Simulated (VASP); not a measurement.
# ZrTeSe in VASP: single point with HSE06

Aim: the single point of ZrTeSe with HSE06.

Program: VASP 6.6.1. These are calculated values, not measurements. Logs are shortened: lines on timing, memory, paths and dates and some standing lists are left out, and cuts for length are marked.

## 1. The cell of the first run

The cell holds a slab with vacuum, 3 atoms: a = 3.827 Å, b = 3.827 Å, c = 31.629 Å, α = 90.00°, β = 90.00°, γ = 120.00°.

## 2. Single point, HSE06

Input file POSCAR:

```
ZrTeSe
1.0
    3.8274347994      0.0000000000      0.0000000000
   -1.9137173997      3.3146557676      0.0000000000
    0.0000000000      0.0000000000     31.6293141208
Zr Se Te
1 1 1
Direct
    0.3333333333      0.6666666667      0.2886784345
    0.6666666667      0.3333333333      0.3378524831
    0.6666666667      0.3333333333      0.2271075742
```

Input file INCAR.step1:

```
PREC = Accurate
ENCUT = 520
EDIFF = 1E-5
ISMEAR = 0
SIGMA = 0.01
LREAL = False
LASPH = True
NELM = 80
ALGO = Normal
ISIF = 2
LWAVE = True
LCHARG = False
LDIPOL = True
IDIPOL = 3
DIPOL = 0.5 0.5 0.285
GGA = PE
NBANDS = 19
```

Input file INCAR.step2:

```
PREC = Accurate
ENCUT = 520
EDIFF = 1E-7
ISMEAR = 0
SIGMA = 0.01
LREAL = False
LASPH = True
NELM = 80
ALGO = Normal
ISIF = 2
LWAVE = False
LCHARG = False
LDIPOL = True
IDIPOL = 3
DIPOL = 0.5 0.5 0.285
GGA = PE
LHFCALC = True
HFSCREEN = 0.2079
PRECFOCK = Normal
ISTART = 1
NBANDS = 19
```

Input file KPOINTS:

```
regular mesh
0
Gamma
  6 6 1
```

Potentials or basis: VASP PAW PBE potentials, release 64 (Zr_sv, Se, Te).

The run is started by

```
cat potpaw_PBE.64/Zr_sv/POTCAR potpaw_PBE.64/Se/POTCAR potpaw_PBE.64/Te/POTCAR > POTCAR
cp INCAR.step1 INCAR
mpirun -np 1 vasp_std > vasp.out
cp INCAR.step2 INCAR
mpirun -np 1 vasp_std > vasp.out
```

OUTCAR:

```text
PREC = Accurate
   ENCUT = 520
   EDIFF = 1E-7
   ISMEAR = 0
   LREAL = False
   LASPH = True
   NELM = 80
   ISIF = 2
   GGA = PE
   LHFCALC = True
   HFSCREEN = 0.2079
   PRECFOCK = Normal
   ISTART = 1

 ion  position               nearest neighbor table
   1  0.333  0.667  0.289-   2 2.70   2 2.70   2 2.70   3 2.95   3 2.95   3 2.95
   2  0.667  0.333  0.338-   1 2.70   1 2.70   1 2.70
   3  0.667  0.333  0.227-   1 2.95   1 2.95   1 2.95

  LATTYP: Found a hexagonal cell.
 ALAT       =     3.8274347994
 C/A-ratio  =     8.2638413921

  Lattice vectors:

 A1 = (   3.8274347994,   0.0000000000,   0.0000000000)
 A2 = (  -1.9137173997,   3.3146557676,   0.0000000000)
 A3 = (   0.0000000000,   0.0000000000,  31.6293141208)

Analysis of symmetry for initial positions (statically):
=====================================================================
 Subroutine PRICEL returns:
 Original cell was already a primitive cell.

 Routine SETGRP: Setting up the symmetry group for a
 hexagonal supercell.

 Subroutine GETGRP returns: Found  6 space group operations
 (whereof  6 operations were pure point group operations)
 out of a pool of 24 trial point group operations.

The static configuration has the point symmetry C_3v.

Analysis of symmetry for dynamics (positions and initial velocities):
=====================================================================
 Subroutine PRICEL returns:
 Original cell was already a primitive cell.

 Routine SETGRP: Setting up the symmetry group for a
 hexagonal supercell.

 Subroutine GETGRP returns: Found  6 space group operations
 (whereof  6 operations were pure point group operations)
 out of a pool of 24 trial point group operations.

The dynamic configuration has the point symmetry C_3v.

 Subroutine INISYM returns: Found  6 space group operations
 (whereof  6 operations are pure point group operations),
 and found     1 'primitive' translations

----------------------------------------------------------------------------------------

                                     Primitive cell

  volume of cell :     401.2694

  direct lattice vectors                    reciprocal lattice vectors
     3.827434799  0.000000000  0.000000000     0.261271596  0.150845226  0.000000000
    -1.913717400  3.314655768  0.000000000     0.000000000  0.301690453  0.000000000
     0.000000000  0.000000000 31.629314121     0.000000000  0.000000000  0.031616240

  length of vectors
     3.827434799  3.827434799 31.629314121     0.301690453  0.301690453  0.031616240

  position of ions in fractional coordinates (direct lattice)
     0.333333333  0.666666667  0.288678434
     0.666666667  0.333333333  0.337852483
     0.666666667  0.333333333  0.227107574

  ion indices of the primitive-cell ions
   primitive index   ion index
                 1           1
                 2           2
                 3           3

----------------------------------------------------------------------------------------

 KPOINTS: regular mesh

Automatic generation of k-mesh.
 Grid dimensions read from file:
 generate k-points for:    6    6    1

 Generating k-lattice:

  Cartesian coordinates                     Fractional coordinates (reciprocal lattice)
     0.043545266  0.025140871  0.000000000     0.166666667  0.000000000  0.000000000
     0.000000000  0.050281742  0.000000000     0.000000000  0.166666667  0.000000000
     0.000000000  0.000000000  0.031616240     0.000000000  0.000000000  1.000000000

  Length of vectors
     0.050281742  0.050281742  0.031616240

  Shift w.r.t. Gamma in fractional coordinates (k-lattice)
     0.000000000  0.000000000  0.000000000

 Subroutine IBZKPT returns following result:
 ===========================================

 Found      7 irreducible k-points:

 Following reciprocal coordinates:
            Coordinates               Weight
  0.000000  0.000000  0.000000      1.000000
  0.166667  0.000000  0.000000      6.000000
  0.333333 -0.000000  0.000000      6.000000
  0.500000  0.000000  0.000000      3.000000
  0.166667  0.166667  0.000000      6.000000
  0.333333  0.166667  0.000000     12.000000
  0.333333  0.333333  0.000000      2.000000
   k-points           NKPTS =      7   k-points in BZ     NKDIM =     36   number of bands    NBANDS=     19
   number of dos      NEDOS =    301   number of ions     NIONS =      3
   total plane-waves  NPLWV = 188160
   dimension x,y,z NGX =    28 NGY =   28 NGZ =  240
   dimension x,y,z NGXF=    56 NGYF=   56 NGZF=  480
   ions per type =               1   1   1
   NGX,Y,Z   is equivalent  to a cutoff of  12.16, 12.16, 12.61 a.u.
   NGXF,Y,Z  is equivalent  to a cutoff of  24.32, 24.32, 25.23 a.u.
 SYSTEM =  unknown system
   PREC   = accura    normal or accurate (medium, high low for compatibility)
   ISTART =      1    job   : 0-new  1-cont  2-samecut
   ICHARG =      0    charge: 1-file 2-atom 10-const
   ISPIN  =      1    spin polarized calculation?
   LNONCOLLINEAR =      F non collinear calculations
   LSORBIT =      F    spin-orbit coupling
   LASPH  =      T    aspherical Exc in radial PAW
   ENCUT  =  520.0 eV  38.22 Ry    6.18 a.u.   7.12  7.12 58.81*2*pi/ulx,y,z
   NELM   =     80;   NELMIN=  2; NELMDL=  0     # of ELM steps
   EDIFF  = 0.1E-06   stopping-criterion for ELM
   LREAL  =      F    real-space projection
   EDIFFG = 0.1E-05   stopping-criterion for IOM
   NSW    =      0    number of steps for IOM
   IBRION =     -1    ionic relax: 0-MD 1-quasi-New 2-CG
   NFREE  =      0    steps in history (QN), initial steepest desc. (CG)
   ISIF   =      2    stress and relaxation
   ISYM   =      3    0-nonsym 1-usesym 2-fastsym
   POTIM  = 0.5000    time-step for ionic-motion
   TEBEG  =    0.0;   TEEND  =   0.0 temperature during run
   PSTRESS=    0.0 pullay stress
   NELECT =      24.0000    total number of electrons
   NUPDOWN=      -1.0000    fix difference up-down
   EMIN   =  10.00;   EMAX   =-10.00  energy-range for DOS
   EFERMI =   0.00;   METHOD = LEGACY
   ISMEAR =     0;   SIGMA  =   0.01  broadening in eV -4-tet -1-fermi 0-gaus
   EFERMI_NEDOS =   21; number of points for ismear=-14 and -15
   IALGO  =     38    algorithm
   IMIX   =      1    mixing-type and parameters
     AMIX     =   0.40;   BMIX     =  1.00
     AMIX_MAG =   1.60;   BMIX_MAG =  1.00
  volume/ion in A,a.u.               =     133.76       902.63
  Fermi-wavevector in a.u.,A,eV,Ry     =   0.640226  1.209852  5.576881  0.409889
  Thomas-Fermi vector in A             =   1.706163
   LORBIT       =      0    0 simple, 1 ext, 2 COOP (PROOUT), +10 PAW based schemes
   GGA     = PE    functional components
   LHFCALC =     T    Hartree Fock is set to
   PRECFOCK=normal    Normal, Fast or Accurate (Low or Medium for compatibility)
   ENCUT4O =  -1.0   cutoff for four orbital integrals eV
   NKREDX  =     1    reduce k-point grid by
   NKREDY  =     1    reduce k-point grid by
   NKREDZ  =     1    reduce k-point grid by
   AEXX    =    0.2500 exact exchange contribution
   HFSCREEN=    0.2079 screening length (either q_TF or 0.3 A-1)
   HFSCREENC=   0.2079 screening length for correlation (either q_TF or 0.3 A-1)
   ENCUTFOCK=  -1.0 apply spherical cutoff to Coloumb kernel
   IVDW    =     0    specifies the selected vdW correction
   LEPSILON=     F    determine dielectric tensor
   LRPA    =     F    only Hartree local field effects (RPA)
 non-spin polarized calculation
 Gauss-broadening in eV      SIGMA  =   0.01
  energy-cutoff  :      520.00
  volume of cell :      401.27
 maximum number of plane-waves:     10881
  NGX = 24; NGY = 24; NGZ =192

 number of electron      24.0000001 magnetization

 dipolmoment           0.000000      0.000000     -0.009637 electrons x Angstroem

 Free energy of the ion-electron system (eV)
  ---------------------------------------------------
  ext. energy  EPLUGINS =         0.00000000
  ---------------------------------------------------
  free energy    TOTEN  =       -21.76060812 eV

  energy without entropy =      -21.76060812  energy(sigma->0) =      -21.76060812

 E-fermi :  -3.7475     XC(G=0):  -1.9366

 val. band max:       -3.8823752560   @ k =   0.0000   0.0000   0.0000
 cond. band min:      -2.8190796320   @ k =   0.5000   0.0000   0.0000
 fundamental gap:      1.0632956240
 Fermi energy:        -3.7474952287

 k-point     1 :       0.0000    0.0000    0.0000
  band No.  band energies     occupation
      1     -56.4897      2.00000
      2     -33.0850      2.00000
      3     -33.0731      2.00000
      4     -33.0731      2.00000
      5     -17.7878      2.00000
      6     -15.4387      2.00000
      7      -8.2192      2.00000
      8      -5.9182      2.00000
      9      -5.9182      2.00000
     10      -4.7796      2.00000
     11      -3.8824      2.00000
     12      -3.8824      2.00000
     13      -1.3747      0.00000
     14      -0.0541      0.00000
     15      -0.0541      0.00000
     16       0.3407      0.00000
     17       0.3407      0.00000
     18       0.8320      0.00000
     19       2.0466      0.00000

 k-point     2 :       0.1667    0.0000    0.0000
  band No.  band energies     occupation
      1     -56.4867      2.00000
      2     -33.1214      2.00000
      3     -33.0839      2.00000
      4     -33.0735      2.00000
      5     -17.6186      2.00000
      6     -15.2347      2.00000
      7      -7.9021      2.00000
      8      -6.6812      2.00000
      9      -5.8971      2.00000
     10      -5.1614      2.00000
     11      -4.3553      2.00000
     12      -4.1621      2.00000
     13      -1.8983      0.00000
     14      -0.4081      0.00000
     15       0.0243      0.00000
     16       0.1437      0.00000
     17       0.5285      0.00000
     18       1.9833      0.00000
     19       2.4673      0.00000

 k-point     3 :       0.3333   -0.0000    0.0000
  band No.  band energies     occupation
      1     -56.4806      2.00000
      2     -33.2154      2.00000
      3     -33.1054      2.00000
      4     -33.0515      2.00000
      5     -17.2787      2.00000
      6     -14.7224      2.00000
      7      -7.9227      2.00000
      8      -7.1591      2.00000
      9      -6.6525      2.00000
     10      -6.0620      2.00000
     11      -4.5921      2.00000
     12      -4.3102      2.00000
     13      -2.7347      0.00000
     14      -0.1826      0.00000
     15      -0.1234      0.00000
     16       0.6264      0.00000
     17       1.2833      0.00000
     18       2.8025      0.00000
     19       3.3942      0.00000

 k-point     4 :       0.5000    0.0000    0.0000
  band No.  band energies     occupation
      1     -56.4776      2.00000
      2     -33.2617      2.00000
      3     -33.1160      2.00000
      4     -33.0403      2.00000
      5     -17.1081      2.00000
      6     -14.3859      2.00000
      7      -8.4663      2.00000
      8      -7.3776      2.00000
      9      -6.8836      2.00000
     10      -6.2124      2.00000
     11      -4.6324      2.00000
     12      -4.2809      2.00000
     13      -2.8191      0.00000
     14      -0.0830      0.00000
     15       0.2595      0.00000
     16       0.6885      0.00000
     17       1.5122      0.00000
     18       2.0328      0.00000
     19       3.7389      0.00000

 k-point     5 :       0.1667    0.1667    0.0000
  band No.  band energies     occupation
      1     -56.4821      2.00000
      2     -33.1838      2.00000
      3     -33.1085      2.00000
      4     -33.0570      2.00000
      5     -17.3642      2.00000
      6     -14.8683      2.00000
      7      -7.5332      2.00000
      8      -7.3111      2.00000
      9      -6.3354      2.00000
     10      -5.9290      2.00000
     11      -4.9071      2.00000
     12      -4.2546      2.00000
     13      -2.4657      0.00000
     14      -0.5118      0.00000
     15      -0.0631      0.00000
     16       0.3019      0.00000
     17       1.2885      0.00000
     18       2.8653      0.00000
     19       3.1787      0.00000

 k-point     6 :       0.3333    0.1667    0.0000
  band No.  band energies     occupation
      1     -56.4776      2.00000
      2     -33.2396      2.00000
      3     -33.1387      2.00000
      4     -33.0405      2.00000
      5     -17.1097      2.00000
      6     -14.3959      2.00000
      7      -8.0740      2.00000
      8      -7.3333      2.00000
      9      -6.8944      2.00000
     10      -6.2635      2.00000
     11      -5.3299      2.00000
     12      -4.6074      2.00000
     13      -2.5011      0.00000
     14      -0.1858      0.00000
     15       0.1608      0.00000
     16       0.7524      0.00000
     17       1.3104      0.00000
     18       2.8823      0.00000
     19       4.0465      0.00000

 k-point     7 :       0.3333    0.3333    0.0000
  band No.  band energies     occupation
      1     -56.4761      2.00000
      2     -33.2260      2.00000
      3     -33.1812      2.00000
      4     -33.0351      2.00000
      5     -17.0261      2.00000
      6     -14.2141      2.00000
      7      -7.8052      2.00000
      8      -7.4557      2.00000
      9      -6.8581      2.00000
     10      -6.7378      2.00000
     11      -6.0086      2.00000
     12      -4.7723      2.00000
     13      -2.0895      0.00000
     14      -0.7383      0.00000
     15       0.6126      0.00000
     16       0.9113      0.00000
     17       1.5628      0.00000
     18       3.0502      0.00000
     19       3.2230      0.00000

------------------------ aborting loop because EDIFF is reached ----------------------------------------

 vacuum level on the upper side and lower side of the slab       (xc-potential included)        -0.066         0.069

  FORCE on cell =-STRESS in cart. coord.  units (eV):
  Direction    XX          YY          ZZ          XY          YZ          ZX
  --------------------------------------------------------------------------------------
  -------------------------------------------------------------------------------------
  Total       -0.4921353     -0.4921353     -0.6052003      0.0000000     -0.0000000     -0.0000000
  in kB       -1.9649842     -1.9649842     -2.4164272      0.0000000     -0.0000000     -0.0000000
  external PRESSURE =      -2.1154652 kB  Pullay stress =       0.0000000 kB

 VOLUME and BASIS-vectors are now :
 -----------------------------------------------------------------------------
  energy-cutoff  :      520.00
  volume of cell :      401.27
      direct lattice vectors                 reciprocal lattice vectors
     3.827434799  0.000000000  0.000000000     0.261271596  0.150845226  0.000000000
    -1.913717400  3.314655768  0.000000000     0.000000000  0.301690453  0.000000000
     0.000000000  0.000000000 31.629314121     0.000000000  0.000000000  0.031616240

 POSITION                                       TOTAL-FORCE (eV/Angst)
 -----------------------------------------------------------------------------------
     -0.00000      2.20977      9.13070         0.000000      0.000000     -0.121003
      1.91372      1.10489     10.68604        -0.000000      0.000000     -0.096229
      1.91372      1.10489      7.18326         0.000000     -0.000000      0.217232
 -----------------------------------------------------------------------------------
    total drift:                               -0.000000      0.000000     -0.000061

  FREE ENERGIE OF THE ION-ELECTRON SYSTEM (eV)
  ---------------------------------------------------
  free  energy   TOTEN  =       -21.7606081246 eV

  energy  without entropy=      -21.7606081246  energy(sigma->0) =      -21.76060812

 vacuum level on the upper side and lower side of the slab         2.194         2.330
```

It took 2.2 h on 1 thread of Oxide Virtual Turin-like, shared host; peak memory 0.67 GiB.

What came out:

```yaml
Free_energy: -21.7606 eV
Largest_force: 0.217 eV/Å
Band_gap_on_the_k_mesh: 1.06 eV (least direct gap 1.46 eV)
```

Forces on the atoms (eV/Å):
```
Zr   0.000  0.000 -0.121
Se   0.000  0.000 -0.096
Te   0.000  0.000  0.217
```

Levels at points of the mesh, in eV from the valence-band top:
```csv
k point,band 10,band 11,band 12,band 13,band 14,band 15
"(0.00, 0.00, 0.00)",-0.90,0.00,0.00,2.51,3.83,3.83
"(0.50, 0.00, 0.00)",-2.33,-0.75,-0.40,1.06,3.80,4.14
```

Caveat: the PAW data sets were made with another functional, which shifts forces and pressure a little; spin-orbit coupling is left out, which moves the levels of the heavy elements.
